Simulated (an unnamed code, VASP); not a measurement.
## Two plane-wave programs on SrO

Contents of INCAR:

```
SYSTEM = SrO
PREC = Accurate
ENCUT = 600
EDIFF = 1E-6
ISMEAR = 0
SIGMA = 0.01
LREAL = .FALSE.
LASPH = .TRUE.
NELM = 100
ALGO = Normal
ISIF = 3
LWAVE = .FALSE.
LCHARG = .FALSE.
GGA = CA
IBRION = 2
NSW = 80
EDIFFG = -0.001
```

KPOINTS

```
regular mesh
0
G
  8 8 8
  0 0 0
```

The input POSCAR:

```
SrO
1.0
    0.0000000000      2.5323443572      2.5323443572
    2.5323443572      0.0000000000      2.5323443572
    2.5323443572      2.5323443572      0.0000000000
Sr O
1 1
Direct
    0.0000000000      0.0000000000      0.0000000000
    0.5000000000      0.5000000000      0.5000000000
```

Input for the unnamed code:

```yaml
crystal:
  lattice:
    - [0.0, 2.5323443572, 2.5323443572]
    - [2.5323443572, 0.0, 2.5323443572]
    - [2.5323443572, 2.5323443572, 0.0]
  atoms:
    - { symbol: Sr, position: [0.0, 0.0, 0.0] }
    - { symbol: O, position: [0.5, 0.5, 0.5] }
basis:
  ecutwfc: 420
kpoints:
  mp_grid: { grid: [8, 8, 8] }
hamiltonian:
  xc: lda
  pseudopotentials: { kind: paw, paw: { folder: soft_1 } }
scf:
  occupations: { method: fixed }
output:
  forces: true
  stress: true
  eigenvalues: true
  write_density: true
  write_potential: true
  elf: true
  volumetric_format: npy
relax:
  adjacent_minimum: "off"
  f_tol: 0.001
  max_steps: 60
  cell: { stress_tol: 0.01 }
```

Alike in both runs: task relaxation of cell and atoms; functional LDA; k mesh 8 × 8 × 8; no spin polarisation.

|  | VASP | unnamed code |
| --- | --- | --- |
| version | VASP 6.6.1 | unnamed code |
| potentials or method | VASP PAW LDA potentials, release 64 (Sr_sv, O), cutoff 600 eV | scalar-relativistic, plane waves, PAW |
| occupations | gaussian, width 0.01 eV | fixed |
| valence electrons in the cell | 16 | 16 |

|  | VASP | unnamed code | unnamed code less VASP |
| --- | --- | --- | --- |
| gap on the k mesh at the Fermi level, each at its own relaxed structure (eV) | 3.07 | 3.12 | +0.056 |
| relaxed volume (Å³/atom) | 16.35 | 16.24 | -0.108 |
| relaxed cell length with the largest relative difference (Å) | 3.589 | 3.581 | -0.0079 |

LDA's correlation is that of Perdew and Zunger in VASP and of Perdew and Wang (1992) in the unnamed code.

How long it took:

|  | unnamed code | VASP |
| --- | --- | --- |
| wall time | 0.38 s | not given |
| run on | 4 threads | 1 core |
| processor | AMD EPYC 9R45 (Zen 5) | Intel Xeon Platinum 8488C (Sapphire Rapids) |
| launch command | `dft run input.yaml --threads 4 --pin off --max-ram 10240MiB --backend cpu --events-out ev --progress --plain --runs-dir out` | `mpirun -np 1 vasp_std > vasp.out` |

Each run was timed once on a host shared with other jobs, which can slow it. The unnamed code's time covers its whole relaxation, of 2 steps. The unnamed code was a development build. These times show the scale of the cost.
